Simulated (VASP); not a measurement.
Wanted: the native input for a VASP 6.6.1 run.

```
Task                   : single point
Functional             : PBEsol
Potentials or basis    : VASP PAW PBE potentials, release 64 (K_sv, Cl)
Cutoff                 : 520 eV
k mesh                 : 6 × 6 × 6
Occupations            : gaussian, width 0.05 eV
Spin                   : no spin polarisation
Dipole correction      : no
Further INCAR settings : ALGO = Normal; EDIFF = 1e-06; NBANDS = 24
```

The structure of KCl lies in POSCAR:

```
KCl
1.0
    0.0000000000     -3.1207041401     -3.1207041401
   -3.1207041401      0.0000000000     -3.1207041401
    3.1207041401      3.1207041401     -6.2414082803
K Cl
2 2
Direct
    0.4268426985      0.6083049419      0.4951189298
    0.1024437224      0.8819329178     -0.0048810702
    0.7338497987      0.7553834004      0.7553834004
    0.2338497987      0.2553834004      0.2553834004
```

This cell differs from its parent crystal: atoms displaced along several vibrational modes.

One way to write it, as run:

INCAR

```
PREC = Accurate
ENCUT = 520
EDIFF = 1E-6
ISMEAR = 0
SIGMA = 0.05
LREAL = F
LASPH = T
NELM = 100
ALGO = Normal
ISIF = 2
LWAVE = F
LCHARG = T
GGA = PS
LELF = T
LVHAR = T
NBANDS = 24
```

KPOINTS

```
Automatic mesh
0
Gamma
  6 6 6
```

Potentials or basis: VASP PAW PBE potentials, release 64 (K_sv, Cl).

Command:

```sh
$ cat potpaw_PBE.64/K_sv/POTCAR potpaw_PBE.64/Cl/POTCAR > POTCAR
$ mpirun -np 1 vasp_std > vasp.out
```

It gave:

- Pressure: 1.9 GPa
- Largest force: 0.941 eV/Å
- Band gap on the k mesh: 5.10 eV

Caveat: the cell differs from its parent crystal (atoms displaced along several vibrational modes); the PAW data sets were made with another functional, which shifts forces and pressure a little.

Run time: 7.9 min on 1 thread of Intel(R) Xeon(R) Platinum 8259CL CPU @ 2.50GHz (Skylake/Cascade Lake), with other jobs on the host, peak memory 0.43 GiB.
